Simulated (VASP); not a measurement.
# Co (Fd-3m) in VASP: further runs

Runs on Co. Level: RPBE. Tasks: single point.

All numbers are computed with VASP 6.6.1; they aren't measurements. Logs are shortened: lines on timing, memory, paths and dates and some standing lists are left out, and cuts for length are marked.

## (1) The cell of the first run

Symmetry: Fd-3m, No. 227, cubic system. Conventional cell: a = 4.836 Å, b = 4.836 Å, c = 4.836 Å, α = 90.00°, β = 90.00°, γ = 90.00°. Within 2.8 Å of Co (site symmetry -43m) lie 4 Co at 2.09 Å.

This isn't the form of Co at room conditions, which is hcp.

## (2) Single point, RPBE (14.14 Å³/atom)

Contents of INCAR:

```
SYSTEM = Co
PREC = Accurate
ENCUT = 600
EDIFF = 1E-6
ISMEAR = -1
SIGMA = 0.1
LREAL = .FALSE.
LASPH = .TRUE.
NELM = 120
ALGO = Normal
ISIF = 2
LWAVE = .FALSE.
LCHARG = .TRUE.
GGA = RP
LELF = .TRUE.
LVHAR = .TRUE.
NBANDS = 16
GGA_COMPAT = .FALSE.
```

Contents of KPOINTS:

```
regular mesh
0
G
  12 12 12
  0 0 0
```

Contents of POSCAR:

```
Co
1.0
    0.0000000000      2.4182132876      2.4182132876
    2.4182132876      0.0000000000      2.4182132876
    2.4182132876      2.4182132876      0.0000000000
Co
2
Direct
    0.1250000000      0.1250000000      0.1250000000
    0.8750000000      0.8750000000      0.8750000000
```

Potentials or basis: VASP PAW PBE potentials, release 64 (Co).

Command:

```bash
cat potpaw_PBE.64/Co/POTCAR > POTCAR
mpirun -np 1 vasp_std > vasp.out
```

OUTCAR:

```text
SYSTEM = Co
   PREC = Accurate
   ENCUT = 600
   EDIFF = 1E-6
   ISMEAR = -1
   LREAL = .FALSE.
   LASPH = .TRUE.
   NELM = 120
   ISIF = 2
   GGA = RP

 ion  position               nearest neighbor table
   1  0.125  0.125  0.125-   2 2.09   2 2.09   2 2.09   2 2.09
   2  0.875  0.875  0.875-   1 2.09   1 2.09   1 2.09   1 2.09

  LATTYP: Found a face centered cubic cell.
 ALAT       =     4.8364265752

  Lattice vectors:

 A1 = (   0.0000000000,   2.4182132876,   2.4182132876)
 A2 = (   2.4182132876,   0.0000000000,   2.4182132876)
 A3 = (   2.4182132876,   2.4182132876,   0.0000000000)

Analysis of symmetry for initial positions (statically):
=====================================================================
 Subroutine PRICEL returns:
 Original cell was already a primitive cell.

 Routine SETGRP: Setting up the symmetry group for a
 face centered cubic supercell.

 Subroutine GETGRP returns: Found 48 space group operations
 (whereof 12 operations were pure point group operations)
 out of a pool of 48 trial point group operations.

The static configuration has the point symmetry D_3d.
 The point group associated with its full space group is O_h .

Analysis of symmetry for dynamics (positions and initial velocities):
=====================================================================
 Subroutine PRICEL returns:
 Original cell was already a primitive cell.

 Routine SETGRP: Setting up the symmetry group for a
 face centered cubic supercell.

 Subroutine GETGRP returns: Found 48 space group operations
 (whereof 12 operations were pure point group operations)
 out of a pool of 48 trial point group operations.

The dynamic configuration has the point symmetry D_3d.
 The point group associated with its full space group is O_h .

 Subroutine INISYM returns: Found 48 space group operations
 (whereof 12 operations are pure point group operations),
 and found     1 'primitive' translations

----------------------------------------------------------------------------------------

                                     Primitive cell

  volume of cell :      28.2822

  direct lattice vectors                    reciprocal lattice vectors
     0.000000000  2.418213288  2.418213288    -0.206764227  0.206764227  0.206764227
     2.418213288  0.000000000  2.418213288     0.206764227 -0.206764227  0.206764227
     2.418213288  2.418213288  0.000000000     0.206764227  0.206764227 -0.206764227

  length of vectors
     3.419870028  3.419870028  3.419870028     0.358126146  0.358126146  0.358126146

  position of ions in fractional coordinates (direct lattice)
     0.125000000  0.125000000  0.125000000
     0.875000000  0.875000000  0.875000000

  ion indices of the primitive-cell ions
   primitive index   ion index
                 1           1
                 2           2

----------------------------------------------------------------------------------------

 KPOINTS: regular mesh

Automatic generation of k-mesh.
 Grid dimensions read from file:
 generate k-points for:   12   12   12

 Generating k-lattice:

  Cartesian coordinates                     Fractional coordinates (reciprocal lattice)
    -0.017230352  0.017230352  0.017230352     0.083333333  0.000000000  0.000000000
     0.017230352 -0.017230352  0.017230352     0.000000000  0.083333333  0.000000000
     0.017230352  0.017230352 -0.017230352     0.000000000  0.000000000  0.083333333

  Length of vectors
     0.029843845  0.029843845  0.029843845

  Shift w.r.t. Gamma in fractional coordinates (k-lattice)
     0.000000000  0.000000000  0.000000000

 Subroutine IBZKPT returns following result:
 ===========================================

 Found     72 irreducible k-points:

 Following reciprocal coordinates:
            Coordinates               Weight
  0.000000  0.000000  0.000000      1.000000
  0.083333  0.000000  0.000000      8.000000
  0.166667  0.000000  0.000000      8.000000
  0.250000  0.000000  0.000000      8.000000
  0.333333  0.000000  0.000000      8.000000
  0.416667  0.000000  0.000000      8.000000
[... 16 lines left out ...]
  0.500000  0.166667  0.000000     24.000000
 -0.416667  0.166667  0.000000     24.000000
 [... further k-points ...]
   k-points           NKPTS =     72   k-points in BZ     NKDIM =     72   number of bands    NBANDS=     16
   number of dos      NEDOS =    301   number of ions     NIONS =      2
   total plane-waves  NPLWV =  21952
   dimension x,y,z NGX =    28 NGY =   28 NGZ =   28
   dimension x,y,z NGXF=    56 NGYF=   56 NGZF=   56
   ions per type =               2
   NGX,Y,Z   is equivalent  to a cutoff of  13.61, 13.61, 13.61 a.u.
   NGXF,Y,Z  is equivalent  to a cutoff of  27.22, 27.22, 27.22 a.u.
 SYSTEM =  Co
   PREC   = accura    normal or accurate (medium, high low for compatibility)
   ISTART =      0    job   : 0-new  1-cont  2-samecut
   ICHARG =      2    charge: 1-file 2-atom 10-const
   ISPIN  =      1    spin polarized calculation?
   LNONCOLLINEAR =      F non collinear calculations
   LSORBIT =      F    spin-orbit coupling
   LASPH  =      T    aspherical Exc in radial PAW
   ENCUT  =  600.0 eV  44.10 Ry    6.64 a.u.   6.83  6.83  6.83*2*pi/ulx,y,z
   NELM   =    120;   NELMIN=  2; NELMDL= -5     # of ELM steps
   EDIFF  = 0.1E-05   stopping-criterion for ELM
   LREAL  =      F    real-space projection
   EDIFFG = 0.1E-04   stopping-criterion for IOM
   NSW    =      0    number of steps for IOM
   IBRION =     -1    ionic relax: 0-MD 1-quasi-New 2-CG
   NFREE  =      0    steps in history (QN), initial steepest desc. (CG)
   ISIF   =      2    stress and relaxation
   ISYM   =      2    0-nonsym 1-usesym 2-fastsym
   POTIM  = 0.5000    time-step for ionic-motion
   TEBEG  =    0.0;   TEEND  =   0.0 temperature during run
   PSTRESS=    0.0 pullay stress
   NELECT =      18.0000    total number of electrons
   NUPDOWN=      -1.0000    fix difference up-down
   EMIN   =  10.00;   EMAX   =-10.00  energy-range for DOS
   EFERMI =   0.00;   METHOD = LEGACY
   ISMEAR =    -1;   SIGMA  =   0.10  broadening in eV -4-tet -1-fermi 0-gaus
   EFERMI_NEDOS =   21; number of points for ismear=-14 and -15
   IALGO  =     38    algorithm
   IMIX   =      4    mixing-type and parameters
     AMIX     =   0.40;   BMIX     =  1.00
     AMIX_MAG =   1.60;   BMIX_MAG =  1.00
  volume/ion in A,a.u.               =      14.14        95.43
  Fermi-wavevector in a.u.,A,eV,Ry     =   1.408189  2.661092 26.980317  1.982997
  Thomas-Fermi vector in A             =   2.530372
   LORBIT       =      0    0 simple, 1 ext, 2 COOP (PROOUT), +10 PAW based schemes
   GGA     = RP    functional components
   LHFCALC =     F    Hartree Fock is set to
   AEXX    =    0.0000 exact exchange contribution
   IVDW    =     0    specifies the selected vdW correction
   LEPSILON=     F    determine dielectric tensor
   LRPA    =     F    only Hartree local field effects (RPA)
 non-spin polarized calculation
  energy-cutoff  :      600.00
  volume of cell :       28.28
 maximum number of plane-waves:       960
   NGX = 13   NGY = 13   NGZ = 13

 number of electron      18.0000003 magnetization

 Free energy of the ion-electron system (eV)
  ---------------------------------------------------
  ext. energy  EPLUGINS =         0.00000000
  ---------------------------------------------------
  free energy    TOTEN  =       -10.37360431 eV

  energy without entropy =      -10.24079658  energy(sigma->0) =      -10.30720044

 E-fermi :   7.0572     XC(G=0): -11.5035

 val. band max:        7.0507930992   @ k =   0.3333   0.1667   0.0833
 cond. band min:       7.0786269340   @ k =  -0.1667   0.1667   0.0000
 fundamental gap:      0.0278338348
 Fermi energy:         7.0572395193

 k-point     1 :       0.0000    0.0000    0.0000
  band No.  band energies     occupation
      1      -0.0853      2.00000
      2       3.8327      2.00000
      3       3.8327      2.00000
      4       4.0286      2.00000
      5       4.0286      2.00000
      6       4.0286      2.00000
[... 8 lines left out ...]
     15      21.1177      0.00000
     16      21.1177      0.00000

 k-point     2 :       0.0833    0.0000    0.0000
  band No.  band energies     occupation
      1       0.0575      2.00000
      2       3.7474      2.00000
      3       3.7474      2.00000
      4       4.0365      2.00000
      5       4.1480      2.00000
      6       4.1480      2.00000
[... 8 lines left out ...]
     15      21.8220      0.00000
     16      22.2132      0.00000

 k-point     3 :       0.1667    0.0000    0.0000
  band No.  band energies     occupation
      1       0.4766      2.00000
      2       3.6634      2.00000
      3       3.6634      2.00000
      4       4.0678      2.00000
      5       4.3100      2.00000
      6       4.3100      2.00000
[... 8 lines left out ...]
     15      21.2489      0.00000
     16      23.2604      0.00000

 k-point     4 :       0.2500    0.0000    0.0000
  band No.  band energies     occupation
      1       1.1384      2.00000
      2       3.6471      2.00000
      3       3.6471      2.00000
      4       4.1363      2.00000
      5       4.3870      2.00000
      6       4.3870      2.00000
[... 8 lines left out ...]
     15      20.6484      0.00000
     16      22.4940      0.00000
[... 324 lines left out ...]
 k-point    22 :       0.4167    0.1667    0.0000
  band No.  band energies     occupation
      1       2.6266      2.00000
      2       3.3018      2.00000
      3       4.0572      2.00000
      4       4.1053      2.00000
      5       4.2863      2.00000
      6       4.6629      2.00000
[... 8 lines left out ...]
     15      18.5946      0.00000
     16      23.2049      0.00000

 k-point    23 :       0.5000    0.1667    0.0000
  band No.  band energies     occupation
      1       3.2451      2.00000
      2       3.3493      2.00000
      3       3.9345      2.00000
      4       4.0268      2.00000
      5       4.3845      2.00000
      6       4.5888      2.00000
[... 8 lines left out ...]
     15      18.6328      0.00000
     16      23.5742      0.00000

 k-point    24 :      -0.4167    0.1667    0.0000
  band No.  band energies     occupation
      1       3.2230      2.00000
      2       3.6366      2.00000
      3       3.7573      2.00000
      4       3.9578      2.00000
      5       4.4671      2.00000
      6       4.5441      2.00000
[... 8 lines left out ...]
     15      18.8395      0.00000
     16      23.0580      0.00000

 [... further k-points ...]

------------------------ aborting loop because EDIFF is reached ----------------------------------------

  FORCE on cell =-STRESS in cart. coord.  units (eV):
  Direction    XX          YY          ZZ          XY          YZ          ZX
  --------------------------------------------------------------------------------------
  -------------------------------------------------------------------------------------
  Total        1.8453581      1.8453581      1.8453581      0.0000000     -0.0000000      0.0000000
  in kB      104.5387819    104.5387819    104.5387819      0.0000000     -0.0000000      0.0000000
  external PRESSURE =     104.5387819 kB  Pullay stress =       0.0000000 kB

 VOLUME and BASIS-vectors are now :
 -----------------------------------------------------------------------------
  energy-cutoff  :      600.00
  volume of cell :       28.28
      direct lattice vectors                 reciprocal lattice vectors
     0.000000000  2.418213288  2.418213288    -0.206764227  0.206764227  0.206764227
     2.418213288  0.000000000  2.418213288     0.206764227 -0.206764227  0.206764227
     2.418213288  2.418213288  0.000000000     0.206764227  0.206764227 -0.206764227

 POSITION                                       TOTAL-FORCE (eV/Angst)
 -----------------------------------------------------------------------------------
      0.60455      0.60455      0.60455        -0.000000      0.000000      0.000000
      4.23187      4.23187      4.23187         0.000000     -0.000000     -0.000000
 -----------------------------------------------------------------------------------
    total drift:                                0.000000      0.000000     -0.000000

  FREE ENERGIE OF THE ION-ELECTRON SYSTEM (eV)
  ---------------------------------------------------
  free  energy   TOTEN  =       -10.3736043075 eV

  energy  without entropy=      -10.2407965774  energy(sigma->0) =      -10.30720044
```

It used 41 s of CPU time on 1 thread of Intel Xeon 8481C, with other jobs on the host.

What came out:

| Quantity | Value |
| --- | --- |
| Free energy | -10.3736 eV |
| Pressure | 10.5 GPa |
| Band gap on the k mesh | zero (bands 9 and 10 overlap by 0.79 eV) |

Caveat: the cell stands under pressure; the PAW data sets were made with another functional, which shifts forces and pressure a little; the run has no spin polarisation. Spin polarisation is off, so any magnetic state and its effect on volume and gap are missing.

## (3) Single point, RPBE (15.99 Å³/atom)

This run uses another cell than the first one, of 15.99 Å³/atom.

Contents of INCAR:

```
SYSTEM = Co
ALGO = Normal ; EDIFF = 1E-6
ENCUT = 600 ; GGA = RP
GGA_COMPAT = .False. ; ISIF = 2
ISMEAR = -1 ; LASPH = .True.
LCHARG = .False. ; LREAL = .False.
LWAVE = .False. ; NBANDS = 16
NELM = 120 ; PREC = Accurate
SIGMA = 0.1
```

Contents of KPOINTS:

```
k-points
0
Gamma
  12 12 12
  0 0 0
```

Contents of POSCAR:

```
Co
1.0
    0.0000000000      2.5190866548      2.5190866548
    2.5190866548      0.0000000000      2.5190866548
    2.5190866548      2.5190866548      0.0000000000
Co
2
Direct
    0.1250000000      0.1250000000      0.1250000000
    0.8750000000      0.8750000000      0.8750000000
```

Potentials or basis: VASP PAW PBE potentials, release 64 (Co).

Command:

```bash
cat potpaw_PBE.64/Co/POTCAR > POTCAR
mpirun -np 1 vasp_std > vasp.out
```

OUTCAR:

```text
SYSTEM = Co
   EDIFF = 1E-6
   ENCUT = 600
   GGA = RP
   ISIF = 2
   ISMEAR = -1
   LASPH = .True.
   LREAL = .False.
   NELM = 120
   PREC = Accurate

 ion  position               nearest neighbor table
   1  0.125  0.125  0.125-   2 2.18   2 2.18   2 2.18   2 2.18
   2  0.875  0.875  0.875-   1 2.18   1 2.18   1 2.18   1 2.18

  LATTYP: Found a face centered cubic cell.
 ALAT       =     5.0381733096

  Lattice vectors:

 A1 = (   0.0000000000,   2.5190866548,   2.5190866548)
 A2 = (   2.5190866548,   0.0000000000,   2.5190866548)
 A3 = (   2.5190866548,   2.5190866548,   0.0000000000)

Analysis of symmetry for initial positions (statically):
=====================================================================
 Subroutine PRICEL returns:
 Original cell was already a primitive cell.

 Routine SETGRP: Setting up the symmetry group for a
 face centered cubic supercell.

 Subroutine GETGRP returns: Found 48 space group operations
 (whereof 12 operations were pure point group operations)
 out of a pool of 48 trial point group operations.

The static configuration has the point symmetry D_3d.
 The point group associated with its full space group is O_h .

[... 160 lines left out ...]
 E-fermi :   5.6629     XC(G=0): -10.8559

 val. band max:        5.6519910672   @ k =   0.3333   0.1667   0.0833
 cond. band min:       5.6754564183   @ k =  -0.1667   0.1667   0.0000
 fundamental gap:      0.0234653511
 Fermi energy:         5.6629238169

 k-point     1 :       0.0000    0.0000    0.0000
  band No.  band energies     occupation
      1      -0.8150      2.00000
      2       2.9546      2.00000
      3       2.9546      2.00000
      4       3.0656      2.00000
      5       3.0656      2.00000
      6       3.0656      2.00000
[... 433 lines left out ...]
      3       2.8742      2.00000
      4       3.0143      2.00000
      5       3.4191      2.00000
      6       3.5369      2.00000
[... 8 lines left out ...]
     15      16.7436      0.00000
     16      20.5546      0.00000

 [... further k-points ...]

------------------------ aborting loop because EDIFF is reached ----------------------------------------

  FORCE on cell =-STRESS in cart. coord.  units (eV):
  Direction    XX          YY          ZZ          XY          YZ          ZX
  --------------------------------------------------------------------------------------
  -------------------------------------------------------------------------------------
  Total       -0.9470423     -0.9470423     -0.9470423      0.0000000      0.0000000      0.0000000
  in kB      -47.4592275    -47.4592275    -47.4592275      0.0000000      0.0000000      0.0000000
  external PRESSURE =     -47.4592275 kB  Pullay stress =       0.0000000 kB

 VOLUME and BASIS-vectors are now :
 -----------------------------------------------------------------------------
  energy-cutoff  :      600.00
  volume of cell :       31.97
      direct lattice vectors                 reciprocal lattice vectors
     0.000000000  2.519086655  2.519086655    -0.198484637  0.198484637  0.198484637
     2.519086655  0.000000000  2.519086655     0.198484637 -0.198484637  0.198484637
     2.519086655  2.519086655  0.000000000     0.198484637  0.198484637 -0.198484637

 POSITION                                       TOTAL-FORCE (eV/Angst)
 -----------------------------------------------------------------------------------
      0.62977      0.62977      0.62977         0.000000      0.000000      0.000000
      4.40840      4.40840      4.40840        -0.000000     -0.000000     -0.000000
 -----------------------------------------------------------------------------------
    total drift:                                0.000000      0.000000     -0.000000

  FREE ENERGIE OF THE ION-ELECTRON SYSTEM (eV)
  ---------------------------------------------------
  free  energy   TOTEN  =       -10.4203396642 eV

  energy  without entropy=      -10.2607180129  energy(sigma->0) =      -10.34052884
```

It took 22 s on 1 thread of Intel Xeon 8481C, shared host; peak memory 0.18 GiB.

What came out:

| Quantity | Value |
| --- | --- |
| Free energy | -10.4203 eV |
| Pressure | -4.7 GPa |
| Band gap on the k mesh | zero (bands 9 and 10 overlap by 0.66 eV) |

Caveat: the cell stands under tension; the PAW data sets were made with another functional, which shifts forces and pressure a little; the run has no spin polarisation. Spin polarisation is off, so any magnetic state and its effect on volume and gap are missing.

The gap in the log of VASP goes by the Fermi energy; the results here count the filled bands.